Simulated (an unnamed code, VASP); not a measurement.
# K2S: VASP beside the unnamed code

```
K S
1.0
     0.00000    3.70694    3.70694
     3.70694    0.00000    3.70694
     3.70694    3.70694    0.00000
K S
2 1
Cartesian
  5.5604 5.5604 5.5604
  1.8535 1.8535 1.8535
  0.0000 0.0000 0.0000
```

Alike in both runs: task relaxation of cell and atoms; functional LDA; k mesh 6 × 6 × 6; occupations gaussian, width 0.02 eV; no spin polarisation.

```csv
,VASP,unnamed code
version,VASP 6.6.1,unnamed code
potentials or method,"VASP PAW LDA potentials, release 64 (K_sv, S)","scalar-relativistic, plane waves, PAW"
plane-wave cutoff (eV),500,420
valence electrons in the cell,24,24
```

```csv
,VASP,unnamed code,unnamed code less VASP
"gap on the k mesh at the Fermi level, each at its own relaxed structure (eV)",2.31,2.31,+0.002
relaxed volume (Å³/atom),31.09,30.98,-0.106
relaxed length of the cell vector where the two differ most in proportion (Å),5.090,5.084,-0.0058
```

The unnamed code warns that its potentials were made for another functional, while VASP's fit it. LDA's correlation is that of Perdew and Zunger in VASP and of Perdew and Wang (1992) in the unnamed code.

Time and hardware:

|  | VASP | unnamed code |
| --- | --- | --- |
| wall time | not given | 4.9 s |
| run on | 1 core | 2 threads |
| processor | AMD EPYC 7R13 (Zen 3) | Arm Neoverse V1 |
| launch command | `mpirun -np 1 vasp_std > vasp.out` | `dft run input.yaml --threads 2 --pin off --max-ram 5120MiB --backend cpu --events-out ev --progress --plain --runs-dir out` |

Each run was timed once on a shared host, so it is rough. The unnamed code's time covers its whole relaxation, of 5 steps. The unnamed code was a development build. These times show the scale of the cost.
